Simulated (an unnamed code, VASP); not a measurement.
One calculation of CsH, two programs

```
CELL_PARAMETERS angstrom
4.41964 0.00000 0.00000
0.00000 6.25031 0.00000
0.00000 0.00000 18.20980
ATOMIC_POSITIONS crystal
Cs 0.25000 0.00000 0.44214
Cs 0.75000 0.50000 0.55786
H 0.25000 0.50000 0.45937
H 0.75000 0.00000 0.54063
```

Alike in both runs: task relaxation of the atoms; functional PBEsol; k mesh 7 × 5 × 1; occupations fermi-dirac, width 0.02 eV; no spin polarisation.

|  | VASP | unnamed code |
| --- | --- | --- |
| version | VASP 6.6.1 | unnamed code |
| potentials or method | VASP PAW PBE potentials, release 64 (Cs_sv, H), cutoff 520 eV | all-electron LAPW, scalar-relativistic |

```tsv
	VASP	unnamed code	unnamed code less VASP
gap on the k mesh at the Fermi level, each at its own relaxed structure (eV)	2.33	2.33	+0.003
```

VASP's potentials were made for PBE, not for PBEsol. The unnamed code ran all-electron here, and VASP with PAW potentials.

Neither program's run includes spin-orbit coupling. Noted on VASP's run: the relaxation stopped at its first step, so nothing moved.

Cost of the runs:

|  | VASP | unnamed code |
| --- | --- | --- |
| wall time | not given | 11 s |
| run on | 1 core | 2 threads |
| processor | Intel Xeon 8259CL | Intel Xeon 6975P-C (Granite Rapids) |
| launch command | `mpirun -np 1 vasp_std > vasp.out` | `dft run input.yaml --threads 2 --pin off --max-ram 4096MiB --backend cpu --events-out ev --progress --plain --runs-dir out` |

Each time is that of a single run on a host shared with other jobs, which can slow it. The unnamed code's time covers its whole relaxation, of 2 steps. The unnamed code was a development build. These times show the scale of the cost.
